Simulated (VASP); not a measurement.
Wanted: the native input for a VASP 6.6.1 run.

```
Task                   : single point
Functional             : r2SCAN
Potentials or basis    : VASP PAW PBE potentials, release 64 (Cd, Te, Zn)
Cutoff                 : 440 eV
k mesh                 : 4 × 4 × 2
Occupations            : fermi-dirac, width 0.05 eV
Spin                   : no spin polarisation
Dipole correction      : no
Further INCAR settings : ALGO = Normal; EDIFF = 1e-06; NBANDS = 36
```

The system is Zn2CdTe3.

```
CELL_PARAMETERS angstrom
3.03296 -3.03296 0.00000
0.00000 3.03296 -3.03296
6.32520 6.32520 6.32520
ATOMIC_POSITIONS crystal
Cd 0.00000 0.00000 0.02017
Te 0.00000 0.00000 0.27408
Te 0.33333 0.66667 0.59380
Te 0.66667 0.33333 0.91217
Zn 0.33333 0.66667 0.35442
Zn 0.66667 0.33333 0.67360
```

One way to write it, as run:

POSCAR

```
Zn2CdTe3
1.0
    3.0329650000     -3.0329650000      0.0000000000
    0.0000000000      3.0329650000     -3.0329650000
    6.3251960000      6.3251960000      6.3251960000
Cd Te Zn
1 3 2
Direct
    0.0000000000      0.0000000000      0.0201710000
    0.0000000000      0.0000000000      0.2740750000
    0.3333330000      0.6666670000      0.5938000000
    0.6666670000      0.3333330000      0.9121750000
    0.3333330000      0.6666670000      0.3544170000
    0.6666670000      0.3333330000      0.6736010000
```

INCAR.step1

```
ALGO = Normal ; EDIFF = 1E-5
ENCUT = 440 ; GGA = PE
GGA_COMPAT = F ; ISMEAR = -1
LASPH = T ; LCHARG = F
LREAL = F ; LWAVE = T
NBANDS = 36 ; NELM = 120
PREC = Accurate ; SIGMA = 0.05
```

INCAR.step2

```
ALGO = Normal ; EDIFF = 1E-6
ENCUT = 440 ; GGA_COMPAT = F
ISIF = 2 ; ISMEAR = -1
ISTART = 1 ; LASPH = T
LCHARG = T ; LELF = T
LMIXTAU = T ; LREAL = F
LVHAR = T ; LWAVE = F
METAGGA = R2SCAN ; NBANDS = 36
NELM = 120 ; PREC = Accurate
SIGMA = 0.05
```

KPOINTS

```
k-points
0
Gamma
  4 4 2
```

Potentials or basis: VASP PAW PBE potentials, release 64 (Cd, Te, Zn).

Run with:

```sh
$ cat potpaw_PBE.64/Cd/POTCAR potpaw_PBE.64/Te/POTCAR potpaw_PBE.64/Zn/POTCAR > POTCAR
$ cp INCAR.step1 INCAR
$ mpirun -np 1 vasp_std > vasp.out
$ cp INCAR.step2 INCAR
$ mpirun -np 1 vasp_std > vasp.out
```

Results of the run:

```
Pressure               : 2.9 GPa
Largest force          : 0.097 eV/Å
Band gap on the k mesh : 1.42 eV
```

Caveat: the k points lie up to 0.42 Å⁻¹ apart; the PAW data sets were made with another functional, which shifts forces and pressure a little; spin-orbit coupling is left out, which moves the levels of the heavy elements.

Wall time 3.4 min on 1 thread of Intel(R) Xeon(R) Processor (Emerald Rapids) (shared host), peak memory 0.3 GiB.
